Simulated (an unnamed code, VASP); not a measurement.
# Al: VASP beside the unnamed code

File INCAR:

```
PREC = Accurate ; ENCUT = 520
EDIFF = 1E-7 ; ISMEAR = -1
SIGMA = 0.08 ; LREAL = F
LASPH = T ; NELM = 60
ALGO = Normal ; ISIF = 2
LWAVE = F ; LCHARG = F
LDIPOL = T ; IDIPOL = 3
DIPOL = 0.5 0.5 0.500 ; NBANDS = 16
```

Contents of KPOINTS:

```
Automatic mesh
0
Gamma
  14 10 1
```

File POSCAR:

```
Al
1.0
    2.8165331402      0.0000000000      0.0000000000
    0.0000000000      3.9831793658      0.0000000000
    0.0000000000      0.0000000000     21.6331000000
Al
5
Direct
    0.0000000000      0.0000000000      0.3698044600
    0.5000000000      0.5000000000      0.4349022298
    0.0000000000      0.0000000000      0.5000000000
    0.5000000000      0.5000000000      0.5650977702
    0.0000000000      0.0000000000      0.6301955400
```

Input for the unnamed code:

```yaml
crystal:
  lattice:
    - [2.8165331402, 0.0, 0.0]
    - [0.0, 3.9831793658, 0.0]
    - [0.0, 0.0, 21.6331]
  atoms:
    - { symbol: Al, position: [0.0, 0.0, 0.36980446] }
    - { symbol: Al, position: [0.5, 0.5, 0.4349022298] }
    - { symbol: Al, position: [0.0, 0.0, 0.5] }
    - { symbol: Al, position: [0.5, 0.5, 0.5650977702] }
    - { symbol: Al, position: [0.0, 0.0, 0.63019554] }
kpoints:
  mp_grid: { grid: [14, 10, 1] }
scf:
  occupations: { method: fermi_dirac, width: 0.08 }
hamiltonian:
  xc: lda
  pseudopotentials: { kind: all_electron, lapw: { basis_error: 0.001 } }
output:
  forces: true
  stress: true
  eigenvalues: true
  populations: true
  dos: { projected: true, de: 0.2, e_range: [-14, 8] }
efield:
  axis: 3
  amplitude: 0
  dipole_correction: true
```

Alike in both runs: task single point; functional LDA; k mesh 14 × 10 × 1; occupations fermi-dirac, width 0.08 eV; no spin polarisation.

```csv
,VASP,unnamed code
version,VASP 6.6.1,unnamed code
potentials or method,"VASP PAW LDA potentials, release 64 (Al), cutoff 520 eV","all-electron LAPW, scalar-relativistic"
```

|  | VASP | unnamed code | unnamed code less VASP |
| --- | --- | --- | --- |
| rms of the force components (eV/Å) | 0.091 | 0.092 | +0.0011 |

LDA's correlation is that of Perdew and Zunger in VASP and of Perdew and Wang (1992) in the unnamed code. Atom by atom the forces differ by 0.002 eV/Å (rms over components). The unnamed code ran all-electron here, and VASP with PAW potentials.

How long it took:

|  | VASP | unnamed code |
| --- | --- | --- |
| wall time | not given | 15 s |
| run on | 1 core | 2 threads |
| processor | AMD EPYC 9R45 (Zen 5) | Intel Xeon 6975P-C (Granite Rapids) |
| launch command | `mpirun -np 1 vasp_std > vasp.out` | `dft run input.yaml --threads 2 --pin off --max-ram 4096MiB --backend cpu --events-out ev --progress --plain --runs-dir out` |

Each time is that of a single run on a host shared with other jobs, which can slow it. A time includes anything else that the run computed. The unnamed code was a development build.
